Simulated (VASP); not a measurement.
SrBr, 2 atoms in the cell. The structure is cubic, space group Fm-3m (No. 225). The conventional cell has a = 6.429 Å, b = 6.429 Å, c = 6.429 Å, α = 90.00°, β = 90.00°, γ = 90.00°. Within 4.2 Å of Br (site symmetry m-3m) lie 6 Sr at 3.21 Å. Within 4.2 Å of Sr (site symmetry m-3m) lie 6 Br at 3.21 Å. 

| Property | Result |
| --- | --- |
| Program | VASP 6.6.1 |
| Task | single point |
| Functional | r2SCAN |
| Potentials or basis | VASP PAW PBE potentials, release 64 (Br, Sr_sv) |
| Cutoff | 550 eV |
| k mesh | 9 × 9 × 9 |
| Occupations | fermi-dirac, width 0.1 eV |
| Spin | no spin polarisation |
| Dipole correction | no |
| Further INCAR settings | ALGO = Normal; EDIFF = 1e-06; NBANDS = 16 |

Potentials or basis: VASP PAW PBE potentials, release 64 (Br, Sr_sv).

Launch:

```console
$ cat potpaw_PBE.64/Br/POTCAR potpaw_PBE.64/Sr_sv/POTCAR > POTCAR
$ cp INCAR.step1 INCAR
$ mpirun -np 1 vasp_std > vasp.out
$ cp INCAR.step2 INCAR
$ mpirun -np 1 vasp_std > vasp.out
```

Hardware: 1 thread of Intel Xeon 8481C, on a shared host.

Problem. How long does it take, and how much memory?

Solution. Run time: 2.2 min on 1 thread of Intel Xeon 8481C, with other jobs on the host, peak memory 0.24 GiB. Counts: k points 35.
